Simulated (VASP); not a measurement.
Runs of VASP 6.6.1 on Tl. The structure is that of space group Im-3m (No. 229), or close to it. The cells are those of the table. This isn't the form of Tl at room conditions, which is hcp.

```tsv
cell	gap on the mesh (eV)	pressure (GPa)
a = 3.512 Å, angles 109.5°, 1 atom	none	-1.4
a = 3.422 Å, angles 109.5°, 1 atom	none	(b)
a = 3.374 Å, angles 109.5°, 1 atom	none	1.8
a = 3.398 Å, angles 109.5°, 1 atom	none	(a)
a = 3.445 Å, angles 109.5°, 1 atom	none	-0.1
a = 3.467 Å, angles 109.5°, 1 atom	none	-0.6
a = 3.490 Å, angles 109.5°, 1 atom	none	-1.0
```

Alike in all rows: task single point; level PBE; potentials or basis VASP PAW PBE potentials, release 64 (Tl_d); no spin polarisation; k mesh 20 × 20 × 20; cutoff (eV) 520; smearing fermi-dirac 0.0612256 eV.

**Question.** Fill in the values left out.

**Answer.** (a) 1.1; (b) 0.5.

Caveats: spin-orbit coupling is left out, which moves the levels of the heavy elements.

A k mesh can miss the band edges, and the runs leave out spin-orbit coupling on Tl.

A gap of «none» marks levels without a gap at the run's occupations.

Time and hardware: 7 timed runs behind this (PBE single point) took 54 to 60 s of wall time each (median 57 s), on one MPI rank of Intel Xeon Platinum 8259CL (Skylake/Cascade Lake). Launch command: `mpirun -np 1 vasp_std > vasp.out`. The hosts were shared, so the times are rough.
